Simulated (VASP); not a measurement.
# Cr (Pm-3m) in VASP: notebook

Runs on Cr. Level: LDA. Tasks: single point.

Everything below comes from runs of VASP 6.6.1. Logs are shortened: lines on timing, memory, paths and dates and some standing lists are left out, and cuts for length are marked.

### 1 The cell of the first run

It takes space group Pm-3m (No. 221, cubic). The conventional cell has a = 2.311 Å, b = 2.311 Å, c = 2.311 Å, α = 90.00°, β = 90.00°, γ = 90.00°. Within 3.1 Å of Cr (site symmetry m-3m) lie 6 Cr at 2.31 Å.

This isn't the form of Cr at room conditions, which is bcc.

### 2 Single point, LDA, collinear spin, ferromagnetic start (12.35 Å³/atom)

INCAR

```
SYSTEM = Cr
PREC = Accurate ; ENCUT = 500
EDIFF = 1E-6 ; ISMEAR = -1
SIGMA = 0.05 ; LREAL = .False.
LASPH = .True. ; NELM = 200
ALGO = Normal ; ISIF = 2
LWAVE = .False. ; LCHARG = .True.
ISPIN = 2 ; MAGMOM = 1.5
LORBIT = 11 ; LMAXMIX = 4
LELF = .True. ; LVHAR = .True.
NBANDS = 16 ; GGA_COMPAT = .False.
```

KPOINTS

```
regular mesh
0
Gamma
  15 15 15
  0 0 0
```

POSCAR

```
Cr
1.0
    2.3112375601      0.0000000000      0.0000000000
    0.0000000000      2.3112375601      0.0000000000
    0.0000000000      0.0000000000      2.3112375601
Cr
1
Direct
    0.0000000000      0.0000000000      0.0000000000
```

Potentials or basis: VASP PAW LDA potentials, release 64 (Cr_pv).

Started as:

```
> cat potpaw_LDA.64/Cr_pv/POTCAR > POTCAR
> mpirun -np 1 vasp_std > vasp.out
```

OUTCAR:

```text
SYSTEM = Cr
   PREC = Accurate
   ENCUT = 500
   EDIFF = 1E-6
   ISMEAR = -1
   LREAL = .False.
   LASPH = .True.
   NELM = 200
   ISIF = 2
   ISPIN = 2
   LORBIT = 11

 ion  position               nearest neighbor table
   1  0.000  0.000  0.000-

  LATTYP: Found a simple cubic cell.
 ALAT       =     2.3112375601

  Lattice vectors:

 A1 = (   2.3112375601,   0.0000000000,   0.0000000000)
 A2 = (   0.0000000000,   2.3112375601,   0.0000000000)
 A3 = (   0.0000000000,   0.0000000000,   2.3112375601)

Analysis of symmetry for initial positions (statically):
=====================================================================
 Subroutine PRICEL returns:
 Original cell was already a primitive cell.

 Routine SETGRP: Setting up the symmetry group for a
 simple cubic supercell.

 Subroutine GETGRP returns: Found 48 space group operations
 (whereof 48 operations were pure point group operations)
 out of a pool of 48 trial point group operations.

The static configuration has the point symmetry O_h .

Analysis of symmetry for dynamics (positions and initial velocities):
=====================================================================
 Subroutine PRICEL returns:
 Original cell was already a primitive cell.

 Routine SETGRP: Setting up the symmetry group for a
 simple cubic supercell.

 Subroutine GETGRP returns: Found 48 space group operations
 (whereof 48 operations were pure point group operations)
 out of a pool of 48 trial point group operations.

The dynamic configuration has the point symmetry O_h .

Analysis of structural, dynamic, and magnetic symmetry:
=====================================================================
 Subroutine PRICEL returns:
 Original cell was already a primitive cell.

 Routine SETGRP: Setting up the symmetry group for a
 simple cubic supercell.

 Subroutine GETGRP returns: Found 48 space group operations
 (whereof 48 operations were pure point group operations)
 out of a pool of 48 trial point group operations.

The overall configuration has the point symmetry O_h .

 Subroutine INISYM returns: Found 48 space group operations
 (whereof 48 operations are pure point group operations),
 and found     1 'primitive' translations

----------------------------------------------------------------------------------------

                                     Primitive cell

  volume of cell :      12.3462

  direct lattice vectors                    reciprocal lattice vectors
     2.311237560  0.000000000  0.000000000     0.432668635  0.000000000  0.000000000
     0.000000000  2.311237560  0.000000000     0.000000000  0.432668635  0.000000000
     0.000000000  0.000000000  2.311237560     0.000000000  0.000000000  0.432668635

  length of vectors
     2.311237560  2.311237560  2.311237560     0.432668635  0.432668635  0.432668635

  position of ions in fractional coordinates (direct lattice)
     0.000000000  0.000000000  0.000000000

  ion indices of the primitive-cell ions
   primitive index   ion index
                 1           1

----------------------------------------------------------------------------------------

 KPOINTS: regular mesh

Automatic generation of k-mesh.
 Grid dimensions read from file:
 generate k-points for:   15   15   15

 Generating k-lattice:

  Cartesian coordinates                     Fractional coordinates (reciprocal lattice)
     0.028844576  0.000000000  0.000000000     0.066666667  0.000000000  0.000000000
     0.000000000  0.028844576  0.000000000     0.000000000  0.066666667  0.000000000
     0.000000000  0.000000000  0.028844576     0.000000000  0.000000000  0.066666667

  Length of vectors
     0.028844576  0.028844576  0.028844576

  Shift w.r.t. Gamma in fractional coordinates (k-lattice)
     0.000000000  0.000000000  0.000000000

 Subroutine IBZKPT returns following result:
 ===========================================

 Found    120 irreducible k-points:

 Following reciprocal coordinates:
            Coordinates               Weight
  0.000000  0.000000  0.000000      1.000000
  0.066667  0.000000  0.000000      6.000000
  0.133333  0.000000  0.000000      6.000000
  0.200000  0.000000  0.000000      6.000000
  0.266667  0.000000  0.000000      6.000000
  0.333333  0.000000  0.000000      6.000000
[... 16 lines left out ...]
  0.266667  0.200000  0.000000     24.000000
  0.333333  0.200000  0.000000     24.000000
 [... further k-points ...]
   k-points           NKPTS =    120   k-points in BZ     NKDIM =    120   number of bands    NBANDS=     16
   number of dos      NEDOS =    301   number of ions     NIONS =      1
   total plane-waves  NPLWV =   5832
   dimension x,y,z NGX =    18 NGY =   18 NGZ =   18
   dimension x,y,z NGXF=    36 NGYF=   36 NGZF=   36
   ions per type =               1
   NGX,Y,Z   is equivalent  to a cutoff of  12.95, 12.95, 12.95 a.u.
   NGXF,Y,Z  is equivalent  to a cutoff of  25.89, 25.89, 25.89 a.u.
 SYSTEM =  Cr
   PREC   = accura    normal or accurate (medium, high low for compatibility)
   ISTART =      0    job   : 0-new  1-cont  2-samecut
   ICHARG =      2    charge: 1-file 2-atom 10-const
   ISPIN  =      2    spin polarized calculation?
   LNONCOLLINEAR =      F non collinear calculations
   LSORBIT =      F    spin-orbit coupling
   LASPH  =      T    aspherical Exc in radial PAW
   ENCUT  =  500.0 eV  36.75 Ry    6.06 a.u.   4.21  4.21  4.21*2*pi/ulx,y,z
   NELM   =    200;   NELMIN=  2; NELMDL= -5     # of ELM steps
   EDIFF  = 0.1E-05   stopping-criterion for ELM
   LREAL  =      F    real-space projection
   EDIFFG = 0.1E-04   stopping-criterion for IOM
   NSW    =      0    number of steps for IOM
   IBRION =     -1    ionic relax: 0-MD 1-quasi-New 2-CG
   NFREE  =      0    steps in history (QN), initial steepest desc. (CG)
   ISIF   =      2    stress and relaxation
   ISYM   =      2    0-nonsym 1-usesym 2-fastsym
   POTIM  = 0.5000    time-step for ionic-motion
   TEBEG  =    0.0;   TEEND  =   0.0 temperature during run
   PSTRESS=    0.0 pullay stress
   NELECT =      12.0000    total number of electrons
   NUPDOWN=      -1.0000    fix difference up-down
   EMIN   =  10.00;   EMAX   =-10.00  energy-range for DOS
   EFERMI =   0.00;   METHOD = LEGACY
   ISMEAR =    -1;   SIGMA  =   0.05  broadening in eV -4-tet -1-fermi 0-gaus
   EFERMI_NEDOS =   21; number of points for ismear=-14 and -15
   IALGO  =     38    algorithm
   IMIX   =      4    mixing-type and parameters
     AMIX     =   0.40;   BMIX     =  1.00
     AMIX_MAG =   1.60;   BMIX_MAG =  1.00
  volume/ion in A,a.u.               =      12.35        83.32
  Fermi-wavevector in a.u.,A,eV,Ry     =   1.621651  3.064476 35.779936  2.629751
  Thomas-Fermi vector in A             =   2.715392
   LORBIT       =     11    0 simple, 1 ext, 2 COOP (PROOUT), +10 PAW based schemes
   GGA     = CA    functional components
   LHFCALC =     F    Hartree Fock is set to
   AEXX    =    0.0000 exact exchange contribution
   IVDW    =     0    specifies the selected vdW correction
   LEPSILON=     F    determine dielectric tensor
   LRPA    =     F    only Hartree local field effects (RPA)
 spin polarized calculation
  energy-cutoff  :      500.00
  volume of cell :       12.35
 maximum number of plane-waves:       320
 NGX is ok and might be reduce to    18

 number of electron      11.9999991 magnetization       0.0027143

 Free energy of the ion-electron system (eV)
  ---------------------------------------------------
  ext. energy  EPLUGINS =         0.00000000
  ---------------------------------------------------
  free energy    TOTEN  =        -9.57655141 eV

  energy without entropy =       -9.56038151  energy(sigma->0) =       -9.56846646

 E-fermi :   9.9105     XC(G=0): -13.4805

 val. band max:        9.9081090462   @ k =   0.4667   0.4000   0.2000
 cond. band min:       9.9105230152   @ k =   0.4000   0.3333   0.2000
 fundamental gap:      0.0024139690
 Fermi energy:         9.9104956922

 spin component 1

 k-point     1 :       0.0000    0.0000    0.0000
  band No.  band energies     occupation
      1     -32.1471      1.00000
      2     -32.1471      1.00000
      3     -32.1471      1.00000
      4       2.5285      1.00000
      5       6.6231      1.00000
      6       6.6231      1.00000
[... 8 lines left out ...]
     15      35.1295      0.00000
     16      39.2584      0.00000

 k-point     2 :       0.0667    0.0000    0.0000
  band No.  band energies     occupation
      1     -32.2006      1.00000
      2     -32.1426      1.00000
      3     -32.1426      1.00000
      4       2.6754      1.00000
      5       6.6553      1.00000
      6       6.7334      1.00000
[... 8 lines left out ...]
     15      35.9287      0.00000
     16      39.9580      0.00000
[... 387 lines left out ...]
      5       7.5635      1.00000
      6       8.7127      1.00000
[... 8 lines left out ...]
     15      38.7158      0.00000
     16      44.0404      0.00000

 k-point    24 :       0.3333    0.2000    0.0000
  band No.  band energies     occupation
      1     -32.9855      1.00000
      2     -32.4670      1.00000
      3     -32.0330      1.00000
      4       6.0776      1.00000
      5       7.6455      1.00000
      6       8.9580      1.00000
[... 8 lines left out ...]
     15      37.0810      0.00000
     16      43.5263      0.00000

 [... further k-points ...]

 spin component 2

 k-point     1 :       0.0000    0.0000    0.0000
  band No.  band energies     occupation
      1     -32.1447      1.00000
      2     -32.1447      1.00000
      3     -32.1447      1.00000
      4       2.5295      1.00000
      5       6.6252      1.00000
      6       6.6253      1.00000
[... 8 lines left out ...]
     15      35.1309      0.00000
     16      39.2591      0.00000

 k-point     2 :       0.0667    0.0000    0.0000
  band No.  band energies     occupation
      1     -32.1982      1.00000
      2     -32.1402      1.00000
      3     -32.1402      1.00000
      4       2.6764      1.00000
      5       6.6575      1.00000
      6       6.7356      1.00000
[... 8 lines left out ...]
     15      35.9300      0.00000
     16      39.9588      0.00000
[... 387 lines left out ...]
      5       7.5656      1.00000
      6       8.7148      1.00000
[... 8 lines left out ...]
     15      38.7172      0.00000
     16      44.0417      0.00000

 k-point    24 :       0.3333    0.2000    0.0000
  band No.  band energies     occupation
      1     -32.9831      1.00000
      2     -32.4647      1.00000
      3     -32.0306      1.00000
      4       6.0788      1.00000
      5       7.6476      1.00000
      6       8.9600      1.00000
[... 8 lines left out ...]
     15      37.0823      0.00000
     16      43.5278      0.00000

 [... further k-points ...]

------------------------ aborting loop because EDIFF is reached ----------------------------------------

  FORCE on cell =-STRESS in cart. coord.  units (eV):
  Direction    XX          YY          ZZ          XY          YZ          ZX
  --------------------------------------------------------------------------------------
  -------------------------------------------------------------------------------------
  Total       -0.5803329     -0.5803329     -0.5803329      0.0000000     -0.0000000      0.0000000
  in kB      -75.3102403    -75.3102403    -75.3102403      0.0000000     -0.0000000      0.0000000
  external PRESSURE =     -75.3102403 kB  Pullay stress =       0.0000000 kB

 VOLUME and BASIS-vectors are now :
 -----------------------------------------------------------------------------
  energy-cutoff  :      500.00
  volume of cell :       12.35
      direct lattice vectors                 reciprocal lattice vectors
     2.311237560  0.000000000  0.000000000     0.432668635  0.000000000  0.000000000
     0.000000000  2.311237560  0.000000000     0.000000000  0.432668635  0.000000000
     0.000000000  0.000000000  2.311237560     0.000000000  0.000000000  0.432668635

 POSITION                                       TOTAL-FORCE (eV/Angst)
 -----------------------------------------------------------------------------------
      0.00000      0.00000      0.00000         0.000000      0.000000      0.000000
 -----------------------------------------------------------------------------------
    total drift:                               -0.000000      0.000000      0.000000

  FREE ENERGIE OF THE ION-ELECTRON SYSTEM (eV)
  ---------------------------------------------------
  free  energy   TOTEN  =        -9.5765514103 eV

  energy  without entropy=       -9.5603815063  energy(sigma->0) =       -9.56846646

 total charge

# of ion       s       p       d       tot
------------------------------------------
    1        0.440   6.309   4.411  11.159

 magnetization (x)

# of ion       s       p       d       tot
------------------------------------------
    1        0.000   0.000   0.002   0.002
```

It took 35 s on 1 thread of Intel Xeon 8481C, shared host; peak memory 0.14 GiB.

What came out:

```yaml
Free_energy: -9.5766 eV
Pressure: -7.5 GPa
Band_gap_on_the_k_mesh: zero (filled and empty bands overlap)
Net_moment: 0.00 μB per cell
Valence_electrons_inside_the_program's_atomic_spheres: Cr 11.16
```

Levels at points of the mesh, in eV from the Fermi level:
Spin up:
```csv
k point,band 3,band 4,band 5,band 6,band 7,band 8,band 9,band 10
"(0.00, 0.00, 0.00)",-42.06,-7.38,-3.29,-3.29,2.58,2.58,2.58,5.80
```
Spin down:
```tsv
k point	band 4	band 5	band 6	band 7	band 8	band 9
(0.00, 0.00, 0.00)	-7.38	-3.29	-3.29	2.58	2.58	2.58
```

Caveat: the cell stands under tension; an empty level that is flat over the whole mesh can mark a ghost state of the potentials, or a narrow d or f band; the moments typed at the start vanished in this run.

### 3 Single point, LDA, collinear spin, ferromagnetic start

This run uses another cell than the first one, of 11.87 Å³/atom.

INCAR

```
SYSTEM = Cr
ALGO = Normal ; EDIFF = 1E-6
ENCUT = 500 ; GGA_COMPAT = .FALSE.
ISIF = 2 ; ISMEAR = -1
ISPIN = 2 ; LASPH = .TRUE.
LCHARG = .FALSE. ; LMAXMIX = 4
LORBIT = 11 ; LREAL = .FALSE.
LWAVE = .FALSE. ; MAGMOM = 1.5
NBANDS = 16 ; NELM = 200
PREC = Accurate ; SIGMA = 0.05
```

KPOINTS

```
k-points
0
G
  13 13 13
  0 0 0
```

POSCAR

```
Cr
1.0
    2.2812180900      0.0000000000      0.0000000000
    0.0000000000      2.2812180900      0.0000000000
    0.0000000000      0.0000000000      2.2812180900
Cr
1
Direct
    0.0000000000      0.0000000000      0.0000000000
```

Potentials or basis: VASP PAW LDA potentials, release 64 (Cr_pv).

Started as:

```
> cat potpaw_LDA.64/Cr_pv/POTCAR > POTCAR
> mpirun -np 1 vasp_std > vasp.out
```

Wall time 20 s (1 thread of Intel Xeon 8481C, shared host); peak memory 0.13 GiB.

It converged, with:

* Free energy: -9.6131 eV
* Pressure: 0.3 GPa
* Band gap on the k mesh: zero (filled and empty bands overlap)
* Net moment: 0.00 μB per cell
* Valence electrons inside the program's atomic spheres: Cr 11.24

Levels at points of the mesh, in eV from the Fermi level:
Spin up:
```
           k point  band 3  band 4  band 5  band 6  band 7  band 8  band 9  band 10
(0.00, 0.00, 0.00)  -42.06   -7.56   -3.51   -3.51    2.66    2.66    2.66     5.78
```
Spin down:
| k point | band 2 | band 3 | band 4 | band 5 | band 6 | band 7 | band 8 | band 9 | band 10 | band 11 |
| --- | --- | --- | --- | --- | --- | --- | --- | --- | --- | --- |
| (0.00, 0.00, 0.00) | -42.06 | -42.06 | -7.56 | -3.51 | -3.51 | 2.66 | 2.66 | 2.66 | 5.78 | 20.50 |

Caveat: an empty level that is flat over the whole mesh can mark a ghost state of the potentials, or a narrow d or f band; the moments typed at the start vanished in this run.

### 4 Single point, LDA, collinear spin, ferromagnetic start (13.30 Å³/atom)

This run uses another cell than the first one, of 13.30 Å³/atom.

INCAR

```
SYSTEM = Cr
ALGO = Normal
EDIFF = 1E-6
ENCUT = 500
GGA_COMPAT = .False.
ISIF = 2
ISMEAR = -1
ISPIN = 2
LASPH = .True.
LCHARG = .True.
LELF = .True.
LMAXMIX = 4
LORBIT = 11
LREAL = .False.
LVHAR = .True.
LWAVE = .False.
MAGMOM = 1.5
NBANDS = 16
NELM = 200
PREC = Accurate
SIGMA = 0.05
```

KPOINTS

```
k-points
0
Gamma
  15 15 15
  0 0 0
```

POSCAR

```
Cr
1.0
    2.3690422955      0.0000000000      0.0000000000
    0.0000000000      2.3690422955      0.0000000000
    0.0000000000      0.0000000000      2.3690422955
Cr
1
Direct
    0.0000000000      0.0000000000      0.0000000000
```

Started as:

```
> cat potpaw_LDA.64/Cr_pv/POTCAR > POTCAR
> mpirun -np 1 vasp_std > vasp.out
```

Wall time 50 s (1 thread of Intel Xeon 8481C, shared host); peak memory 0.14 GiB.

Results (log left out):

* Free energy: -9.4945 eV
* Pressure: -19.7 GPa
* Band gap on the k mesh: zero (filled and empty bands overlap)
* Net moment: 0.00 μB per cell
* Valence electrons inside the program's atomic spheres: Cr 11.02

Levels at points of the mesh, in eV from the Fermi level:
Spin up:
| k point | band 3 | band 4 | band 5 | band 6 | band 7 | band 8 | band 9 | band 10 |
| --- | --- | --- | --- | --- | --- | --- | --- | --- |
| (0.00, 0.00, 0.00) | -42.14 | -7.10 | -2.97 | -2.97 | 2.33 | 2.33 | 2.33 | 5.75 |
Spin down:
| k point | band 2 | band 3 | band 4 | band 5 | band 6 | band 7 | band 8 | band 9 | band 10 | band 11 |
| --- | --- | --- | --- | --- | --- | --- | --- | --- | --- | --- |
| (0.00, 0.00, 0.00) | -42.14 | -42.14 | -7.10 | -2.97 | -2.97 | 2.33 | 2.33 | 2.33 | 5.75 | 19.11 |

Caveat: the cell stands under tension; the moments typed at the start vanished in this run.

### 5 Single point, LDA, non-collinear spin, typed start, spin-orbit coupling

This run uses another cell than the first one, of 11.87 Å³/atom.

INCAR

```
  ALGO = Normal
  EDIFF = 1E-6
  ENCUT = 500
  GGA_COMPAT = F
  ISIF = 2
  ISMEAR = -1
  LASPH = T
  LCHARG = F
  LMAXMIX = 4
  LORBIT = 11
  LORBMOM = T
  LREAL = F
  LSORBIT = T
  LWAVE = F
  MAGMOM = 0 0 1.5
  NBANDS = 23
  NELM = 200
  PREC = Accurate
  SIGMA = 0.05
```

KPOINTS

```
k-points
0
Gamma
  14 14 14
```

POSCAR

```
Cr
1.0
    2.2812180900      0.0000000000      0.0000000000
    0.0000000000      2.2812180900      0.0000000000
    0.0000000000      0.0000000000      2.2812180900
Cr
1
Direct
    0.0000000000      0.0000000000      0.0000000000
```

Started as:

```
> cat potpaw_LDA.64/Cr_pv/POTCAR > POTCAR
> mpirun -np 1 vasp_ncl > vasp.out
```

It took 3.1 min on 1 thread of Intel Xeon 8481C, shared host; peak memory 0.25 GiB.

The run converged. Its results:

- Free energy: -9.6087 eV
- Pressure: 0.2 GPa
- Net moment: 0.00 μB per cell
- Valence electrons inside the program's atomic spheres: Cr 11.24

Moments on the atoms (μB; x, y, z):
```
Cr  0.00 0.00 0.00
```

The gap in the log of VASP goes by the Fermi energy; the results here count the filled bands.